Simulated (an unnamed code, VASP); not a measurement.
**Two plane-wave programs on InRu3**

```xyz
8
Lattice="3.7197 2.1476 2.6478 -3.7197 2.1476 2.6478 0.0000 -4.2951 2.6478" Properties=species:S:1:pos:R:3 pbc="T T T"
In    0.0000    0.0000    0.0000
In    0.0000    0.0000    3.9716
Ru   -1.5437    2.1476    4.6336
Ru   -1.0880   -2.4107    4.6336
Ru    2.6317    0.2631    4.6336
Ru    1.5437   -2.1476    3.3097
Ru    1.0880    2.4107    3.3097
Ru   -2.6317   -0.2631    3.3097
```

Alike in both runs: functional PBE; k mesh 3 × 3 × 3; occupations gaussian, width 0.1 eV; no spin polarisation.

The unnamed code relaxed the structure, and its values are those at the end. VASP's run is a single point on that final structure, the one shown.

```csv
,VASP,unnamed code
version,VASP 6.6.1,unnamed code
potentials or method,"VASP PAW PBE potentials, release 64 (In_d, Ru_pv)","scalar-relativistic, plane waves, PAW"
plane-wave cutoff (eV),520,420
valence electrons in the cell,110,122
```

|  | VASP | unnamed code | unnamed code less VASP |
| --- | --- | --- | --- |
| gap on the k mesh at the Fermi level (eV) | 0.03 | 0.03 | +0.001 |
| least direct gap on the mesh (eV) | 0.04 | 0.04 | 0.000 |
| pressure (GPa) | 0.2 | 0.1 | -0.02 |

VASP's potentials hold 110 valence electrons a cell and the unnamed code's 122, so a difference there can come from the potentials and not from the codes.

Run times:

|  | unnamed code | VASP |
| --- | --- | --- |
| wall time | 79 s | not given |
| run on | 1 thread | 1 core |
| processor | Arm Neoverse V1 | Intel Xeon Platinum 8488C (Sapphire Rapids) |
| launch command | `dft run input.yaml --threads 1 --pin off --max-ram 2560MiB --backend cpu --events-out ev --progress --plain --runs-dir out` | `mpirun -np 1 vasp_std > vasp.out` |

Each run was timed once on a shared host, so it is rough. The unnamed code's time covers its whole relaxation, of 15 steps. The unnamed code was a development build. These times show the scale of the cost.
